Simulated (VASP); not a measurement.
A run of VASP 6.6.1 is set up as follows.

File POSCAR:

```
PbS
1.0
    0.0000000000      2.9262546294      2.9262546294
    2.9262546294      0.0000000000      2.9262546294
    2.9262546294      2.9262546294      0.0000000000
Pb S
1 1
Direct
    0.0000000000      0.0000000000      0.0000000000
    0.5000000000      0.5000000000      0.5000000000
```

INCAR.step1

```
SYSTEM = PbS
PREC = Accurate ; ENCUT = 550
ISMEAR = 0 ; SIGMA = 0.01
LREAL = .False. ; LASPH = .True.
NELM = 120 ; NBANDS = 17
GGA = PE ; ALGO = Normal
EDIFF = 1E-5 ; LWAVE = .True.
LCHARG = .False. ; GGA_COMPAT = .False.
```

Contents of INCAR.step2:

```
SYSTEM = PbS
PREC = Accurate ; ENCUT = 550
EDIFF = 1E-6 ; ISMEAR = 0
SIGMA = 0.01 ; LREAL = .False.
LASPH = .True. ; NELM = 120
ALGO = Normal ; ISIF = 2
LWAVE = .False. ; LCHARG = .False.
METAGGA = R2SCAN ; LMIXTAU = .True.
NBANDS = 17 ; ISTART = 1
GGA_COMPAT = .False.
```

File KPOINTS:

```
regular mesh
0
Gamma
  6 6 6
  0 0 0
```

Potentials or basis: VASP PAW PBE potentials, release 64 (Pb_d, S).

Launch:

```bash
$ cat potpaw_PBE.64/Pb_d/POTCAR potpaw_PBE.64/S/POTCAR > POTCAR
$ cp INCAR.step1 INCAR
$ mpirun -np 1 vasp_std > vasp.out
$ cp INCAR.step2 INCAR
$ mpirun -np 1 vasp_std > vasp.out
```

Problem. Estimate the band gap on the k mesh.

Solution. 0.46 eV.

Problem. Predict the pressure.

Solution. 4.1 GPa.

Caveat: the cell stands under pressure; the PAW data sets were made with another functional, which shifts forces and pressure a little; spin-orbit coupling is left out, which moves the levels of the heavy elements. A k mesh can miss the band edges.

Timing: the r2SCAN single point behind this (2 atoms in its input) took 50 s of wall time on one MPI rank of Intel Xeon 8259CL. The host was shared with other jobs, which can slow a run.
